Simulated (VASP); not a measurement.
# WSe2 in VASP: notebook

The runs below take WSe2 through single point, with PBEsol.

Program: VASP 6.6.1. These are calculated values, not measurements. Logs are shortened: lines on timing, memory, paths and dates and some standing lists are left out, and cuts for length are marked.

### 1 The cell of the first run

The cell holds a slab with vacuum, 12 atoms: a = 3.271 Å, b = 3.271 Å, c = 35.779 Å, α = 90.00°, β = 90.00°, γ = 120.00°.

### 2 Single point, PBEsol (atoms displaced along a vibrational mode)

Input file INCAR:

```
ALGO = Normal ; EDIFF = 1E-6
ENCUT = 500 ; GGA = PS
GGA_COMPAT = F ; ISIF = 2
ISMEAR = 0 ; LASPH = T
LCHARG = F ; LREAL = F
LWAVE = F ; NBANDS = 64
NELM = 120 ; PREC = Accurate
SIGMA = 0.05
```

Input file KPOINTS:

```
k-points
0
Gamma
  9 9 1
```

Input file POSCAR:

```
WSe2
1.0
    3.2708209659      0.0000000000      0.0000000000
   -1.6354104830      2.8326140477      0.0000000000
    0.0000000000      0.0000000000     35.7786998159
W Se
4 8
Direct
    0.6666666667      0.3333333333      0.9075865093
    0.6666666667      0.3333333333      0.2771179552
    0.3333333333      0.6666666667      0.7228787225
    0.3333333333      0.6666666667      0.0924171723
    0.3333333333      0.6666666667      0.9528989240
    0.3333333333      0.6666666667      0.3238552655
    0.6666666667      0.3333333333      0.7696829646
    0.6666666667      0.3333333333      0.1392102079
    0.3333333333      0.6666666667      0.8622724877
    0.3333333333      0.6666666667      0.2303144762
    0.6666666667      0.3333333333      0.6761433213
    0.6666666667      0.3333333333      0.0456215161
```

Potentials or basis: VASP PAW PBE potentials, release 64 (W_sv, Se).

The run is started by

```sh
$ cat potpaw_PBE.64/W_sv/POTCAR potpaw_PBE.64/Se/POTCAR > POTCAR
$ mpirun -np 1 vasp_std > vasp.out
```

OUTCAR:

```text
EDIFF = 1E-6
   ENCUT = 500
   GGA = PS
   ISIF = 2
   ISMEAR = 0
   LASPH = T
   LREAL = F
   NELM = 120
   PREC = Accurate

 ion  position               nearest neighbor table
   1  0.667  0.333  0.908-   5 2.49   5 2.49   5 2.49   9 2.49   9 2.49   9 2.49
   2  0.667  0.333  0.277-   6 2.52   6 2.52   6 2.52  10 2.52  10 2.52  10 2.52
   3  0.333  0.667  0.723-  11 2.52  11 2.52  11 2.52   7 2.52   7 2.52   7 2.52
   4  0.333  0.667  0.092-   8 2.52   8 2.52   8 2.52  12 2.52  12 2.52  12 2.52
   5  0.333  0.667  0.953-   1 2.49   1 2.49   1 2.49
   6  0.333  0.667  0.324-   2 2.52   2 2.52   2 2.52
   7  0.667  0.333  0.770-   3 2.52   3 2.52   3 2.52
   8  0.667  0.333  0.139-   4 2.52   4 2.52   4 2.52
   9  0.333  0.667  0.862-   1 2.49   1 2.49   1 2.49
  10  0.333  0.667  0.230-   2 2.52   2 2.52   2 2.52
  11  0.667  0.333  0.676-   3 2.52   3 2.52   3 2.52
  12  0.667  0.333  0.046-   4 2.52   4 2.52   4 2.52

  LATTYP: Found a hexagonal cell.
 ALAT       =     3.2708209659
 C/A-ratio  =    10.9387521325

  Lattice vectors:

 A1 = (   3.2708209659,   0.0000000000,   0.0000000000)
 A2 = (  -1.6354104830,   2.8326140477,   0.0000000000)
 A3 = (   0.0000000000,   0.0000000000,  35.7786998159)

Analysis of symmetry for initial positions (statically):
=====================================================================
 Subroutine PRICEL returns:
 Original cell was already a primitive cell.

 Routine SETGRP: Setting up the symmetry group for a
 hexagonal supercell.

 Subroutine GETGRP returns: Found  6 space group operations
 (whereof  6 operations were pure point group operations)
 out of a pool of 24 trial point group operations.

The static configuration has the point symmetry C_3v.

Analysis of symmetry for dynamics (positions and initial velocities):
=====================================================================
 Subroutine PRICEL returns:
 Original cell was already a primitive cell.

 Routine SETGRP: Setting up the symmetry group for a
 hexagonal supercell.

 Subroutine GETGRP returns: Found  6 space group operations
 (whereof  6 operations were pure point group operations)
 out of a pool of 24 trial point group operations.

The dynamic configuration has the point symmetry C_3v.

 Subroutine INISYM returns: Found  6 space group operations
 (whereof  6 operations are pure point group operations),
 and found     1 'primitive' translations

----------------------------------------------------------------------------------------

                                     Primitive cell

  volume of cell :     331.4887

  direct lattice vectors                    reciprocal lattice vectors
     3.270820966  0.000000000  0.000000000     0.305733640  0.176515399  0.000000000
    -1.635410483  2.832614048  0.000000000     0.000000000  0.353030799  0.000000000
     0.000000000  0.000000000 35.778699816     0.000000000  0.000000000  0.027949590

  length of vectors
     3.270820966  3.270820966 35.778699816     0.353030799  0.353030799  0.027949590

  position of ions in fractional coordinates (direct lattice)
     0.666666667  0.333333333  0.907586509
     0.666666667  0.333333333  0.277117955
     0.333333333  0.666666667  0.722878722
     0.333333333  0.666666667  0.092417172
     0.333333333  0.666666667  0.952898924
     0.333333333  0.666666667  0.323855266
     0.666666667  0.333333333  0.769682965
     0.666666667  0.333333333  0.139210208
     0.333333333  0.666666667  0.862272488
     0.333333333  0.666666667  0.230314476
     0.666666667  0.333333333  0.676143321
     0.666666667  0.333333333  0.045621516

  ion indices of the primitive-cell ions
   primitive index   ion index
                 1           1
                 2           2
                 3           3
                 4           4
                 5           5
                 6           6
                 7           7
                 8           8
                 9           9
                10          10
                11          11
                12          12

----------------------------------------------------------------------------------------

 KPOINTS: k-points

Automatic generation of k-mesh.
 Grid dimensions read from file:
 generate k-points for:    9    9    1

 Generating k-lattice:

  Cartesian coordinates                     Fractional coordinates (reciprocal lattice)
     0.033970404  0.019612822  0.000000000     0.111111111  0.000000000  0.000000000
     0.000000000  0.039225644  0.000000000     0.000000000  0.111111111  0.000000000
     0.000000000  0.000000000  0.027949590     0.000000000  0.000000000  1.000000000

  Length of vectors
     0.039225644  0.039225644  0.027949590

  Shift w.r.t. Gamma in fractional coordinates (k-lattice)
     0.000000000  0.000000000  0.000000000

 Subroutine IBZKPT returns following result:
 ===========================================

 Found     12 irreducible k-points:

 Following reciprocal coordinates:
            Coordinates               Weight
  0.000000  0.000000  0.000000      1.000000
  0.111111 -0.000000  0.000000      6.000000
  0.222222 -0.000000  0.000000      6.000000
  0.333333 -0.000000  0.000000      6.000000
  0.444444 -0.000000  0.000000      6.000000
  0.111111  0.111111  0.000000      6.000000
  0.222222  0.111111  0.000000     12.000000
  0.333333  0.111111  0.000000     12.000000
  0.444444  0.111111  0.000000      6.000000
  0.222222  0.222222  0.000000      6.000000
  0.333333  0.222222  0.000000     12.000000
  0.333333  0.333333  0.000000      2.000000
   k-points           NKPTS =     12   k-points in BZ     NKDIM =     12   number of bands    NBANDS=     64
   number of dos      NEDOS =    301   number of ions     NIONS =     12
   total plane-waves  NPLWV = 155520
   dimension x,y,z NGX =    24 NGY =   24 NGZ =  270
   dimension x,y,z NGXF=    48 NGYF=   48 NGZF=  540
   ions per type =               4   8
   NGX,Y,Z   is equivalent  to a cutoff of  12.20, 12.20, 12.55 a.u.
   NGXF,Y,Z  is equivalent  to a cutoff of  24.40, 24.40, 25.09 a.u.
 SYSTEM =  unknown system
   PREC   = accura    normal or accurate (medium, high low for compatibility)
   ISTART =      0    job   : 0-new  1-cont  2-samecut
   ICHARG =      2    charge: 1-file 2-atom 10-const
   ISPIN  =      1    spin polarized calculation?
   LNONCOLLINEAR =      F non collinear calculations
   LSORBIT =      F    spin-orbit coupling
   LASPH  =      T    aspherical Exc in radial PAW
   ENCUT  =  500.0 eV  36.75 Ry    6.06 a.u.   5.96  5.96 65.23*2*pi/ulx,y,z
   NELM   =    120;   NELMIN=  2; NELMDL= -5     # of ELM steps
   EDIFF  = 0.1E-05   stopping-criterion for ELM
   LREAL  =      F    real-space projection
   EDIFFG = 0.1E-04   stopping-criterion for IOM
   NSW    =      0    number of steps for IOM
   IBRION =     -1    ionic relax: 0-MD 1-quasi-New 2-CG
   NFREE  =      0    steps in history (QN), initial steepest desc. (CG)
   ISIF   =      2    stress and relaxation
   ISYM   =      2    0-nonsym 1-usesym 2-fastsym
   POTIM  = 0.5000    time-step for ionic-motion
   TEBEG  =    0.0;   TEEND  =   0.0 temperature during run
   PSTRESS=    0.0 pullay stress
   NELECT =     104.0000    total number of electrons
   NUPDOWN=      -1.0000    fix difference up-down
   EMIN   =  10.00;   EMAX   =-10.00  energy-range for DOS
   EFERMI =   0.00;   METHOD = LEGACY
   ISMEAR =     0;   SIGMA  =   0.05  broadening in eV -4-tet -1-fermi 0-gaus
   EFERMI_NEDOS =   21; number of points for ismear=-14 and -15
   IALGO  =     38    algorithm
   IMIX   =      4    mixing-type and parameters
     AMIX     =   0.40;   BMIX     =  1.00
     AMIX_MAG =   1.60;   BMIX_MAG =  1.00
  volume/ion in A,a.u.               =      27.62       186.42
  Fermi-wavevector in a.u.,A,eV,Ry     =   1.112405  2.102141 16.836468  1.237445
  Thomas-Fermi vector in A             =   2.248979
   LORBIT       =      0    0 simple, 1 ext, 2 COOP (PROOUT), +10 PAW based schemes
   GGA     = PS    functional components
   LHFCALC =     F    Hartree Fock is set to
   AEXX    =    0.0000 exact exchange contribution
   IVDW    =     0    specifies the selected vdW correction
   LEPSILON=     F    determine dielectric tensor
   LRPA    =     F    only Hartree local field effects (RPA)
 non-spin polarized calculation
 Gauss-broadening in eV      SIGMA  =   0.05
  energy-cutoff  :      500.00
  volume of cell :      331.49
 maximum number of plane-waves:      8502
 NGX is ok and might be reduce to    24

 number of electron     103.9999994 magnetization

 Free energy of the ion-electron system (eV)
  ---------------------------------------------------
  ext. energy  EPLUGINS =         0.00000000
  ---------------------------------------------------
  free energy    TOTEN  =       -93.00197153 eV

  energy without entropy =      -93.00197153  energy(sigma->0) =      -93.00197153

 E-fermi :   3.3517     XC(G=0):  -8.2511

 val. band max:        3.1095900541   @ k =   0.0000   0.0000   0.0000
 cond. band min:       4.3561806825   @ k =   0.3333   0.3333   0.0000
 fundamental gap:      1.2465906284
 Fermi energy:         3.3517218770

 k-point     1 :       0.0000    0.0000    0.0000
  band No.  band energies     occupation
      1     -71.0601      2.00000
      2     -71.0432      2.00000
      3     -71.0403      2.00000
      4     -71.0403      2.00000
      5     -35.3482      2.00000
      6     -35.3086      2.00000
[... 56 lines left out ...]
     63       6.1433      0.00000
     64       6.1629      0.00000

 k-point     2 :       0.1111   -0.0000    0.0000
  band No.  band energies     occupation
      1     -71.0587      2.00000
      2     -71.0418      2.00000
      3     -71.0390      2.00000
      4     -71.0390      2.00000
      5     -35.3421      2.00000
      6     -35.3029      2.00000
[... 56 lines left out ...]
     63       5.9357      0.00000
     64       6.0059      0.00000

 k-point     3 :       0.2222   -0.0000    0.0000
  band No.  band energies     occupation
      1     -71.0553      2.00000
      2     -71.0385      2.00000
      3     -71.0356      2.00000
      4     -71.0356      2.00000
      5     -35.3266      2.00000
      6     -35.3226      2.00000
[... 592 lines left out ...]
     63       6.2212      0.00000
     64       6.3740      0.00000

 k-point    12 :       0.3333    0.3333    0.0000
  band No.  band energies     occupation
      1     -71.0470      2.00000
      2     -71.0304      2.00000
      3     -71.0276      2.00000
      4     -71.0276      2.00000
      5     -35.4101      2.00000
      6     -35.3789      2.00000
[... 56 lines left out ...]
     63       6.4782      0.00000
     64       6.5148      0.00000

------------------------ aborting loop because EDIFF is reached ----------------------------------------

  FORCE on cell =-STRESS in cart. coord.  units (eV):
  Direction    XX          YY          ZZ          XY          YZ          ZX
  --------------------------------------------------------------------------------------
  -------------------------------------------------------------------------------------
  Total        1.8544736      1.8544736      4.0145640     -0.0000000      0.0000000      0.0000000
  in kB        8.9631880      8.9631880     19.4035070     -0.0000000      0.0000000      0.0000000
  external PRESSURE =      12.4432943 kB  Pullay stress =       0.0000000 kB

 VOLUME and BASIS-vectors are now :
 -----------------------------------------------------------------------------
  energy-cutoff  :      500.00
  volume of cell :      331.49
      direct lattice vectors                 reciprocal lattice vectors
     3.270820966  0.000000000  0.000000000     0.305733640  0.176515399  0.000000000
    -1.635410483  2.832614048  0.000000000     0.000000000  0.353030799  0.000000000
     0.000000000  0.000000000 35.778699816     0.000000000  0.000000000  0.027949590

 POSITION                                       TOTAL-FORCE (eV/Angst)
 -----------------------------------------------------------------------------------
      1.63541      0.94420     32.47227         0.000000     -0.000000     -0.000651
      1.63541      0.94420      9.91492        -0.000000     -0.000000     -0.000462
     -0.00000      1.88841     25.86366        -0.000000      0.000000      0.005104
     -0.00000      1.88841      3.30657        -0.000000     -0.000000     -0.004910
     -0.00000      1.88841     34.09348         0.000000     -0.000000      1.082393
     -0.00000      1.88841     11.58712        -0.000000     -0.000000      0.062354
      1.63541      0.94420     27.53826         0.000000     -0.000000      0.064544
      1.63541      0.94420      4.98076        -0.000000      0.000000      0.062973
     -0.00000      1.88841     30.85099        -0.000000     -0.000000     -1.081647
     -0.00000      1.88841      8.24035        -0.000000     -0.000000     -0.061407
      1.63541      0.94420     24.19153        -0.000000     -0.000000     -0.063283
      1.63541      0.94420      1.63228         0.000000      0.000000     -0.065008
 -----------------------------------------------------------------------------------
    total drift:                                0.000000     -0.000000     -0.000054

  FREE ENERGIE OF THE ION-ELECTRON SYSTEM (eV)
  ---------------------------------------------------
  free  energy   TOTEN  =       -93.0019715306 eV

  energy  without entropy=      -93.0019715306  energy(sigma->0) =      -93.00197153
```

Run time: 15 min. Hardware: 1 thread of Oxide Virtual Turin-like, shared host; peak memory 0.46 GiB.

What came out:

* Free energy: -93.0020 eV
* Largest force: 1.082 eV/Å
* Band gap on the k mesh: 1.25 eV (least direct gap 1.40 eV)

Forces on the atoms (eV/Å):
```
W    0.000  0.000 -0.001
W    0.000  0.000  0.000
W    0.000  0.000  0.005
W    0.000  0.000 -0.005
Se   0.000  0.000  1.082
Se   0.000  0.000  0.062
Se   0.000  0.000  0.065
Se   0.000  0.000  0.063
Se   0.000  0.000 -1.082
Se   0.000  0.000 -0.061
Se   0.000  0.000 -0.063
Se   0.000  0.000 -0.065
```

Caveat: the cell differs from its parent crystal (atoms displaced along a vibrational mode); there is no dipole correction, which matters where the two faces differ; the PAW data sets were made with another functional, which shifts forces and pressure a little; spin-orbit coupling is left out, which moves the levels of the heavy elements.

### 3 Single point, PBEsol (atoms displaced along a vibrational mode)

Input file INCAR:

```
SYSTEM = WSe2
  PREC = Accurate
  ENCUT = 500
  EDIFF = 1E-6
  ISMEAR = 0
  SIGMA = 0.05
  LREAL = .FALSE.
  LASPH = .TRUE.
  NELM = 120
  ALGO = Normal
  ISIF = 2
  LWAVE = .FALSE.
  LCHARG = .FALSE.
  GGA = PS
  NBANDS = 64
  GGA_COMPAT = .FALSE.
```

Input file KPOINTS:

```
regular mesh
0
G
  9 9 1
  0 0 0
```

Input file POSCAR:

```
WSe2
1.0
    3.2708209659      0.0000000000      0.0000000000
   -1.6354104830      2.8326140477      0.0000000000
    0.0000000000      0.0000000000     35.7786998159
W Se
4 8
Direct
    0.6666666667      0.3333333333      0.9075849228
    0.6666666667      0.3333333333      0.2771178280
    0.3333333333      0.6666666667      0.7228921389
    0.3333333333      0.6666666667      0.0924040322
    0.3333333333      0.6666666667      0.9588242372
    0.3333333333      0.6666666667      0.3238543712
    0.6666666667      0.3333333333      0.7696922658
    0.6666666667      0.3333333333      0.1392018370
    0.3333333333      0.6666666667      0.8563500762
    0.3333333333      0.6666666667      0.2303154117
    0.6666666667      0.3333333333      0.6761498685
    0.6666666667      0.3333333333      0.0456144424
```

Potentials or basis: VASP PAW PBE potentials, release 64 (W_sv, Se).

The run is started by

```sh
$ cat potpaw_PBE.64/W_sv/POTCAR potpaw_PBE.64/Se/POTCAR > POTCAR
$ mpirun -np 1 vasp_std > vasp.out
```

It took 16 min on 1 thread of Oxide Virtual Turin-like, shared host; peak memory 0.46 GiB.

Results (log left out):

```yaml
Free_energy: -92.6865 eV
Largest_force: 2.248 eV/Å
Band_gap_on_the_k_mesh: 1.06 eV (least direct gap 1.47 eV)
```

Forces in eV/Å, atoms in the order of the input:
```
W    0.000  0.000  0.002
W    0.000  0.000  0.000
W    0.000  0.000 -0.017
W    0.000  0.000  0.017
Se   0.000  0.000 -2.248
Se   0.000  0.000  0.063
Se   0.000  0.000  0.047
Se   0.000  0.000  0.061
Se   0.000  0.000  2.246
Se   0.000  0.000 -0.062
Se   0.000  0.000 -0.060
Se   0.000  0.000 -0.049
```

Levels at points of the mesh, in eV from the valence-band top:
| k point | band 49 | band 50 | band 51 | band 52 | band 53 | band 54 | band 55 | band 56 |
| --- | --- | --- | --- | --- | --- | --- | --- | --- |
| (0.00, 0.00, 0.00) | -0.64 | -0.48 | -0.22 | -0.08 | 2.74 | 2.74 | 2.81 | 2.81 |

Caveat: the cell differs from its parent crystal (atoms displaced along a vibrational mode); there is no dipole correction, which matters where the two faces differ; the PAW data sets were made with another functional, which shifts forces and pressure a little; spin-orbit coupling is left out, which moves the levels of the heavy elements.

[end of part 1 of 2]
